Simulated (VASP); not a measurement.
Wanted: the native input for a VASP 6.6.1 run.

```yaml
Task: single point
Functional: PBE
Potentials_or_basis: VASP PAW PBE potentials, release 64 (B, C)
Cutoff: 600 eV
k_mesh: 4 × 4 × 4
Occupations: gaussian, width 0.2 eV
Spin: no spin polarisation
Dipole_correction: no
Further_INCAR_settings: ALGO = Normal; EDIFF = 1e-06; NBANDS = 26
```

The structure of BC7 lies in POSCAR:

```
BC7
1.0
    5.3024076849      0.0000000028      0.0000000000
   -2.6512038448      4.5920197549      0.0000000000
    0.0000000000      0.0000000000      4.3246243260
B C
1 7
Direct
    0.0000000000      0.0000000000      0.5000000000
    0.7130426588      0.0000000000      0.5000000000
    0.0000000000      0.7130426588      0.5000000000
    0.2869573412      0.2869573412      0.5000000000
    0.2869573412      0.0000000000      0.5000000000
    0.0000000000      0.2869573412      0.5000000000
    0.7130426588      0.7130426588      0.5000000000
    0.0000000000      0.0000000000      0.0000000000
```

The cell was generated, and may not be a known phase.

These files were run (other wordings do the same):

INCAR

```
SYSTEM = BC7
PREC = Accurate ; ENCUT = 600
EDIFF = 1E-6 ; ISMEAR = 0
SIGMA = 0.2 ; LREAL = .False.
LASPH = .True. ; NELM = 120
ALGO = Normal ; ISIF = 2
LWAVE = .False. ; LCHARG = .False.
GGA = PE ; NBANDS = 26
GGA_COMPAT = .False.
```

KPOINTS

```
Automatic mesh
0
Gamma
  4 4 4
  0 0 0
```

Potentials or basis: VASP PAW PBE potentials, release 64 (B, C).

The run is started by

```sh
$ cat potpaw_PBE.64/B/POTCAR potpaw_PBE.64/C/POTCAR > POTCAR
$ mpirun -np 1 vasp_std > vasp.out
```

It gave:

```yaml
Pressure: 0.4 GPa
Largest_force: 0.087 eV/Å
Band_gap_on_the_k_mesh: zero (an odd number of electrons rules out a gap without spin polarisation)
```

Caveat: the k points lie up to 0.36 Å⁻¹ apart, too coarse for converged energies and pressures of a metal; an odd number of electrons without spin polarisation forces a metal; a magnetic or distorted state may lie lower.

Run time: 40 s on 1 thread of Intel(R) Xeon(R) Processor (Emerald Rapids), on a shared host, peak memory 0.23 GiB.
